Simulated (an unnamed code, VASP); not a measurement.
Ga in VASP and in the unnamed code

```xyz
1
Lattice="14.0000 0.0000 0.0000 0.0000 14.4000 0.0000 0.0000 0.0000 14.8000" Properties=species:S:1:pos:R:3 pbc="T T T"
Ga    7.0000    7.2000    7.4000
```

Alike in both runs: task single point; functional PBEsol; k mesh 1 × 1 × 1; occupations fermi-dirac, width 0.01 eV; collinear spin.

```csv
,VASP,unnamed code
version,VASP 6.6.1,unnamed code
potentials or method,"VASP PAW PBE potentials, release 64 (Ga_d), cutoff 520 eV","plane waves (420 eV) with PAW, scalar-relativistic"
valence electrons in the cell,13,13
```

```tsv
	VASP	unnamed code	unnamed code less VASP
net moment per atom (μB)	1.00	1.00	0.000
size of the moment on the site where the two differ most (μB)	0.28	1.00	+0.724
```

VASP's potentials were made for PBE, not for PBEsol, and the unnamed code warns of the same on its side. Site moments also hang on the region over which each program counts them. The unnamed code's warnings: lower state not reached, negative dielectric reading, stability check not made.

Time and hardware:

- unnamed code: 72 s of wall time on 4 threads of an Arm Neoverse V2, started by `dft run input.yaml --threads 4 --pin off --max-ram 8192MiB --backend cpu --events-out ev --progress --plain --runs-dir out`.

Each time is that of a single run on a shared host, so it is rough. A run may also have computed things that aren't shown. The unnamed code was a development build.
